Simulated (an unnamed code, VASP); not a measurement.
RuBrF in VASP and in the unnamed code

```
CELL_PARAMETERS angstrom
3.44316 0.00000 0.00000
-1.72158 2.98186 0.00000
0.00000 0.00000 29.71939
ATOMIC_POSITIONS crystal
Ru 0.33333 0.66667 0.30178
F 0.66667 0.33333 0.34808
Br 0.66667 0.33333 0.25864
```

Alike in both runs: task single point; functional PBE; k mesh 12 × 12 × 1; occupations fermi-dirac, width 0.02 eV; no spin polarisation.

|  | VASP | unnamed code |
| --- | --- | --- |
| version | VASP 6.6.1 | unnamed code |
| potentials or method | VASP PAW PBE potentials, release 64 (Ru_pv, F, Br) | plane waves, PAW |
| plane-wave cutoff (eV) | 520 | 420 |
| valence electrons in the cell | 28 | 30 |

VASP gave:

```
rms of the force components (eV/Å) : 0.095
```

**Question.** What did the unnamed code give for the same quantities?

**Answer.** rms of the force components (eV/Å): 0.096.

Atom by atom the forces differ by 0.015 eV/Å (rms over components). With one functional, cell and mesh, what is left measures potentials, basis and numerics. VASP's potentials hold 28 valence electrons a cell and the unnamed code's 30, so a difference there can come from the potentials and not from the codes. The unnamed code's warnings: xc potential rough in thin density.

Time and hardware:

- unnamed code: 6.8 s of wall time on 4 threads of an Arm Neoverse V1, started by `dft run input.yaml --threads 4 --pin off --max-ram 5529MiB --backend cpu --events-out ev --progress --plain --runs-dir out`.

Each time is that of a single run on a shared host, so it is rough. A time includes anything else that the run computed. The unnamed code was a development build. These times show the scale of the cost.
